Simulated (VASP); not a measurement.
# HfSi3W (P3m1) in VASP: single point with PBE

Aim: the single point of HfSi3W with PBE.

Everything below comes from runs of VASP 6.6.1. Logs are shortened: lines on timing, memory, paths and dates and some standing lists are left out, and cuts for length are marked.

## 1. The cell of the first run

Symmetry: P3m1, No. 156, trigonal system. The conventional cell has a = 3.760 Å, b = 3.760 Å, c = 6.985 Å, α = 90.00°, β = 90.00°, γ = 120.00°. Within 3.5 Å of Hf (site symmetry 3m) lie 7 Si at 2.64 to 2.84 Å and 3 W at 3.45 Å. Si (site symmetry 3m) has 3 W at 2.47 Å and 3 Hf at 2.64 Å and 3 Si at 3.42 Å within 3.5 Å. Si (site symmetry 3m) has 3 Si at 2.46 Å and 3 W at 2.62 Å and 1 Hf at 2.84 Å within 3.2 Å. Within 3.2 Å of Si (site symmetry 3m) lie 3 Si at 2.46 Å and 1 W at 2.62 Å and 3 Hf at 2.75 Å. W (site symmetry 3m) has 7 Si at 2.47 to 2.62 Å within 3.3 Å.

The cell was generated, and may not be a known phase.

## 2. Single point, PBE

Input file INCAR:

```
SYSTEM = HfSi3W
  PREC = Accurate
  ENCUT = 500
  EDIFF = 1E-6
  ISMEAR = 0
  SIGMA = 0.2
  LREAL = .FALSE.
  LASPH = .TRUE.
  NELM = 120
  ALGO = Normal
  ISIF = 2
  LWAVE = .FALSE.
  LCHARG = .FALSE.
  GGA = PE
  NBANDS = 26
  GGA_COMPAT = .FALSE.
```

Input file KPOINTS:

```
Automatic mesh
0
G
  5 5 3
  0 0 0
```

Input file POSCAR:

```
HfSi3W
1.0
    3.7604345278      0.0000000000      0.0000000000
   -1.8802172639      3.2566318303      0.0000000000
    0.0000000000      0.0000000000      6.9852149443
Hf Si W
1 3 1
Direct
    0.3333333333      0.6666666667      0.8097479220
    0.0000000000      0.0000000000      0.0251839712
    0.3333333333      0.6666666667      0.4034267082
    0.6666666667      0.3333333333      0.5686288267
    0.6666666667      0.3333333333      0.1930125720
```

Potentials or basis: VASP PAW PBE potentials, release 64 (Hf_pv, Si, W_sv).

Launch:

```sh
cat potpaw_PBE.64/Hf_pv/POTCAR potpaw_PBE.64/Si/POTCAR potpaw_PBE.64/W_sv/POTCAR > POTCAR
mpirun -np 1 vasp_std > vasp.out
```

OUTCAR:

```text
SYSTEM = HfSi3W
   PREC = Accurate
   ENCUT = 500
   EDIFF = 1E-6
   ISMEAR = 0
   LREAL = .FALSE.
   LASPH = .TRUE.
   NELM = 120
   ISIF = 2
   GGA = PE

 ion  position               nearest neighbor table
   1  0.333  0.667  0.810-   2 2.64   2 2.64   2 2.64   4 2.75   4 2.75   4 2.75   3 2.84   5 3.45
                             5 3.45   5 3.45
   2  0.000  0.000  0.025-   5 2.47   5 2.47   5 2.47   1 2.64   1 2.64   1 2.64
   3  0.333  0.667  0.403-   4 2.46   4 2.46   4 2.46   5 2.62   5 2.62   5 2.62   1 2.84
   4  0.667  0.333  0.569-   3 2.46   3 2.46   3 2.46   5 2.62   1 2.75   1 2.75   1 2.75
   5  0.667  0.333  0.193-   2 2.47   2 2.47   2 2.47   3 2.62   3 2.62   3 2.62   4 2.62   1 3.45
                             1 3.45   1 3.45

  LATTYP: Found a hexagonal cell.
 ALAT       =     3.7604345278
 C/A-ratio  =     1.8575552619

  Lattice vectors:

 A1 = (   3.7604345278,   0.0000000000,   0.0000000000)
 A2 = (  -1.8802172639,   3.2566318303,   0.0000000000)
 A3 = (   0.0000000000,   0.0000000000,   6.9852149443)

Analysis of symmetry for initial positions (statically):
=====================================================================
 Subroutine PRICEL returns:
 Original cell was already a primitive cell.

 Routine SETGRP: Setting up the symmetry group for a
 hexagonal supercell.

 Subroutine GETGRP returns: Found  6 space group operations
 (whereof  6 operations were pure point group operations)
 out of a pool of 24 trial point group operations.

The static configuration has the point symmetry C_3v.

Analysis of symmetry for dynamics (positions and initial velocities):
=====================================================================
 Subroutine PRICEL returns:
 Original cell was already a primitive cell.

 Routine SETGRP: Setting up the symmetry group for a
 hexagonal supercell.

 Subroutine GETGRP returns: Found  6 space group operations
 (whereof  6 operations were pure point group operations)
 out of a pool of 24 trial point group operations.

The dynamic configuration has the point symmetry C_3v.

 Subroutine INISYM returns: Found  6 space group operations
 (whereof  6 operations are pure point group operations),
 and found     1 'primitive' translations

----------------------------------------------------------------------------------------

                                     Primitive cell

  volume of cell :      85.5434

  direct lattice vectors                    reciprocal lattice vectors
     3.760434528  0.000000000  0.000000000     0.265926715  0.153532860  0.000000000
    -1.880217264  3.256631830  0.000000000     0.000000000  0.307065721  0.000000000
     0.000000000  0.000000000  6.985214944     0.000000000  0.000000000  0.143159517

  length of vectors
     3.760434528  3.760434528  6.985214944     0.307065721  0.307065721  0.143159517

  position of ions in fractional coordinates (direct lattice)
     0.333333333  0.666666667  0.809747922
     0.000000000  0.000000000  0.025183971
     0.333333333  0.666666667  0.403426708
     0.666666667  0.333333333  0.568628827
     0.666666667  0.333333333  0.193012572

  ion indices of the primitive-cell ions
   primitive index   ion index
                 1           1
                 2           2
                 3           3
                 4           4
                 5           5

----------------------------------------------------------------------------------------

 KPOINTS: Automatic mesh

Automatic generation of k-mesh.
 Grid dimensions read from file:
 generate k-points for:    5    5    3

 Generating k-lattice:

  Cartesian coordinates                     Fractional coordinates (reciprocal lattice)
     0.053185343  0.030706572  0.000000000     0.200000000  0.000000000  0.000000000
     0.000000000  0.061413144  0.000000000     0.000000000  0.200000000  0.000000000
     0.000000000  0.000000000  0.047719839     0.000000000  0.000000000  0.333333333

  Length of vectors
     0.061413144  0.061413144  0.047719839

  Shift w.r.t. Gamma in fractional coordinates (k-lattice)
     0.000000000  0.000000000  0.000000000

 Subroutine IBZKPT returns following result:
 ===========================================

 Found     12 irreducible k-points:

 Following reciprocal coordinates:
            Coordinates               Weight
  0.000000  0.000000  0.000000      1.000000
  0.200000  0.000000  0.000000      6.000000
  0.400000 -0.000000  0.000000      6.000000
  0.200000  0.200000  0.000000      6.000000
  0.400000  0.200000  0.000000      6.000000
  0.000000  0.000000  0.333333      2.000000
  0.200000  0.000000  0.333333      6.000000
  0.000000  0.200000  0.333333      6.000000
  0.400000 -0.000000  0.333333      6.000000
  0.000000  0.400000  0.333333      6.000000
  0.200000  0.200000  0.333333     12.000000
  0.400000  0.200000  0.333333     12.000000
   k-points           NKPTS =     12   k-points in BZ     NKDIM =     12   number of bands    NBANDS=     26
   number of dos      NEDOS =    301   number of ions     NIONS =      5
   total plane-waves  NPLWV =  42336
   dimension x,y,z NGX =    28 NGY =   28 NGZ =   54
   dimension x,y,z NGXF=    56 NGYF=   56 NGZF=  108
   ions per type =               1   3   1
   NGX,Y,Z   is equivalent  to a cutoff of  12.38, 12.38, 12.85 a.u.
   NGXF,Y,Z  is equivalent  to a cutoff of  24.76, 24.76, 25.70 a.u.
 SYSTEM =  HfSi3W
   PREC   = accura    normal or accurate (medium, high low for compatibility)
   ISTART =      0    job   : 0-new  1-cont  2-samecut
   ICHARG =      2    charge: 1-file 2-atom 10-const
   ISPIN  =      1    spin polarized calculation?
   LNONCOLLINEAR =      F non collinear calculations
   LSORBIT =      F    spin-orbit coupling
   LASPH  =      T    aspherical Exc in radial PAW
   ENCUT  =  500.0 eV  36.75 Ry    6.06 a.u.   6.86  6.86 12.74*2*pi/ulx,y,z
   NELM   =    120;   NELMIN=  2; NELMDL= -5     # of ELM steps
   EDIFF  = 0.1E-05   stopping-criterion for ELM
   LREAL  =      F    real-space projection
   EDIFFG = 0.1E-04   stopping-criterion for IOM
   NSW    =      0    number of steps for IOM
   IBRION =     -1    ionic relax: 0-MD 1-quasi-New 2-CG
   NFREE  =      0    steps in history (QN), initial steepest desc. (CG)
   ISIF   =      2    stress and relaxation
   ISYM   =      2    0-nonsym 1-usesym 2-fastsym
   POTIM  = 0.5000    time-step for ionic-motion
   TEBEG  =    0.0;   TEEND  =   0.0 temperature during run
   PSTRESS=    0.0 pullay stress
   NELECT =      36.0000    total number of electrons
   NUPDOWN=      -1.0000    fix difference up-down
   EMIN   =  10.00;   EMAX   =-10.00  energy-range for DOS
   EFERMI =   0.00;   METHOD = LEGACY
   ISMEAR =     0;   SIGMA  =   0.20  broadening in eV -4-tet -1-fermi 0-gaus
   EFERMI_NEDOS =   21; number of points for ismear=-14 and -15
   IALGO  =     38    algorithm
   IMIX   =      4    mixing-type and parameters
     AMIX     =   0.40;   BMIX     =  1.00
     AMIX_MAG =   1.60;   BMIX_MAG =  1.00
  volume/ion in A,a.u.               =      17.11       115.46
  Fermi-wavevector in a.u.,A,eV,Ry     =   1.226818  2.318350 20.477893  1.505083
  Thomas-Fermi vector in A             =   2.361805
   LORBIT       =      0    0 simple, 1 ext, 2 COOP (PROOUT), +10 PAW based schemes
   GGA     = PE    functional components
   LHFCALC =     F    Hartree Fock is set to
   AEXX    =    0.0000 exact exchange contribution
   IVDW    =     0    specifies the selected vdW correction
   LEPSILON=     F    determine dielectric tensor
   LRPA    =     F    only Hartree local field effects (RPA)
 non-spin polarized calculation
 Gauss-broadening in eV      SIGMA  =   0.20
  energy-cutoff  :      500.00
  volume of cell :       85.54
 maximum number of plane-waves:      2185
 NGX is ok and might be reduce to    28

 number of electron      35.9999999 magnetization

 Free energy of the ion-electron system (eV)
  ---------------------------------------------------
  ext. energy  EPLUGINS =         0.00000000
  ---------------------------------------------------
  free energy    TOTEN  =       -39.84176379 eV

  energy without entropy =      -39.81129309  energy(sigma->0) =      -39.82652844

 E-fermi :   8.3226     XC(G=0): -11.3306

 val. band max:        8.0354962503   @ k =   0.4000  -0.0000   0.0000
 cond. band min:       8.3713035575   @ k =   0.4000  -0.0000   0.3333
 fundamental gap:      0.3358073072
 Fermi energy:         8.3226443889

 k-point     1 :       0.0000    0.0000    0.0000
  band No.  band energies     occupation
      1     -65.8459      2.00000
      2     -30.1160      2.00000
      3     -30.1160      2.00000
      4     -30.0716      2.00000
      5     -22.6461      2.00000
      6     -22.5827      2.00000
[... 18 lines left out ...]
     25      11.6266      0.00000
     26      11.6266      0.00000

 k-point     2 :       0.2000    0.0000    0.0000
  band No.  band energies     occupation
      1     -65.8455      2.00000
      2     -30.1356      2.00000
      3     -30.1209      2.00000
      4     -30.0688      2.00000
      5     -22.6392      2.00000
      6     -22.6259      2.00000
[... 18 lines left out ...]
     25      11.9740      0.00000
     26      12.3533      0.00000

 k-point     3 :       0.4000   -0.0000    0.0000
  band No.  band energies     occupation
      1     -65.8447      2.00000
      2     -30.1671      2.00000
      3     -30.1288      2.00000
      4     -30.0642      2.00000
      5     -22.6950      2.00000
      6     -22.6275      2.00000
[... 224 lines left out ...]
 k-point    11 :       0.2000    0.2000    0.3333
  band No.  band energies     occupation
      1     -65.8449      2.00000
      2     -30.1561      2.00000
      3     -30.1323      2.00000
      4     -30.0651      2.00000
      5     -22.6707      2.00000
      6     -22.6299      2.00000
[... 18 lines left out ...]
     25      12.0557      0.00000
     26      12.6750      0.00000

 k-point    12 :       0.4000    0.2000    0.3333
  band No.  band energies     occupation
      1     -65.8445      2.00000
      2     -30.1659      2.00000
      3     -30.1422      2.00000
      4     -30.0628      2.00000
      5     -22.6920      2.00000
      6     -22.6395      2.00000
[... 18 lines left out ...]
     25      12.0891      0.00000
     26      12.7435      0.00000

------------------------ aborting loop because EDIFF is reached ----------------------------------------

  FORCE on cell =-STRESS in cart. coord.  units (eV):
  Direction    XX          YY          ZZ          XY          YZ          ZX
  --------------------------------------------------------------------------------------
  -------------------------------------------------------------------------------------
  Total       -0.3586205     -0.3586205     -0.4000406      0.0000000      0.0000000     -0.0000000
  in kB       -6.7167507     -6.7167507     -7.4925247      0.0000000      0.0000000     -0.0000000
  external PRESSURE =      -6.9753420 kB  Pullay stress =       0.0000000 kB

 VOLUME and BASIS-vectors are now :
 -----------------------------------------------------------------------------
  energy-cutoff  :      500.00
  volume of cell :       85.54
      direct lattice vectors                 reciprocal lattice vectors
     3.760434528  0.000000000  0.000000000     0.265926715  0.153532860  0.000000000
    -1.880217264  3.256631830  0.000000000     0.000000000  0.307065721  0.000000000
     0.000000000  0.000000000  6.985214944     0.000000000  0.000000000  0.143159517

 POSITION                                       TOTAL-FORCE (eV/Angst)
 -----------------------------------------------------------------------------------
     -0.00000      2.17109      5.65626        -0.000000      0.000000      0.015399
      0.00000      0.00000      0.17592        -0.000000     -0.000000      0.065234
     -0.00000      2.17109      2.81802        -0.000000     -0.000000      0.005833
      1.88022      1.08554      3.97199        -0.000000     -0.000000     -0.028608
      1.88022      1.08554      1.34823         0.000000     -0.000000     -0.057857
 -----------------------------------------------------------------------------------
    total drift:                               -0.000000      0.000000      0.000240

  FREE ENERGIE OF THE ION-ELECTRON SYSTEM (eV)
  ---------------------------------------------------
  free  energy   TOTEN  =       -39.8417637863 eV

  energy  without entropy=      -39.8112930861  energy(sigma->0) =      -39.82652844
```

Wall time 29 s (1 thread of Intel Xeon (Emerald Rapids), shared host); peak memory 0.2 GiB.

What came out:

| Item | Value |
| --- | --- |
| Free energy | -39.8418 eV |
| Pressure | -0.7 GPa |
| Largest force | 0.065 eV/Å |
| Band gap on the k mesh | 0.02 eV |

Forces on the atoms (eV/Å):
```
Hf   0.000  0.000  0.015
Si   0.000  0.000  0.065
Si   0.000  0.000  0.006
Si   0.000  0.000 -0.029
W    0.000  0.000 -0.058
```

Stress tensor (GPa, compression positive):
```
-0.67  0.00  0.00
 0.00 -0.67  0.00
 0.00  0.00 -0.75
```

Caveat: the smearing spreads over this small gap; spin-orbit coupling is left out, which moves the levels of the heavy elements.

The gap in the log of VASP goes by the Fermi energy; the results here count the filled bands.